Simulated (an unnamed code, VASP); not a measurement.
**Al3Cu: VASP beside the unnamed code**

```xyz
4
Lattice="3.8891 0.0000 0.0000 0.0000 3.8891 0.0000 0.0000 0.0000 3.8891" Properties=species:S:1:pos:R:3 pbc="T T T"
Al    0.0000    1.9446    1.9446
Al    1.9446    0.0000    1.9446
Al    1.9446    1.9446    0.0000
Cu    0.0000    0.0000   -0.1000
```

Alike in both runs: task single point; functional r2SCAN; k mesh 12 × 12 × 12; occupations gaussian, width 0.15 eV; no spin polarisation.

|  | VASP | unnamed code |
| --- | --- | --- |
| version | VASP 6.6.1 | unnamed code |
| potentials or method | VASP PAW PBE potentials, release 64 (Al, Cu) | scalar-relativistic, plane waves, PAW |
| plane-wave cutoff (eV) | 520 | 500 |
| valence electrons in the cell | 20 | 28 |

|  | VASP | unnamed code | unnamed code less VASP |
| --- | --- | --- | --- |
| gap on the k mesh at the Fermi level (eV) | none | none | - |
| pressure (GPa) | 0.1 | 0.2 | +0.12 |
| traceless stress, the component that is largest in VASP (GPa) | 0.05 | 0.08 | +0.025 |
| rms of the force components (eV/Å) | 0.080 | 0.080 | -0.0004 |

VASP's potentials were made for PBE, not for r2SCAN. Atom by atom the forces differ by 0.001 eV/Å (rms over components). A gap of «none» marks a metal or a gap that the smearing closes. With one functional, cell and mesh, what is left measures potentials, basis and numerics. VASP's potentials hold 20 valence electrons a cell and the unnamed code's 28, so a difference there can come from the potentials and not from the codes.

Cost of the runs:

- unnamed code: 84 s of wall time on 1 thread of an Intel Xeon at 2.5 GHz (Skylake/Cascade Lake), started by `dft run input.yaml --threads 1 --pin off --max-ram 2560MiB --backend cpu --events-out ev --progress --plain --runs-dir out`.

Each run was timed once on a shared host, so it is rough. A time includes anything else that the run computed. The unnamed code was a development build.
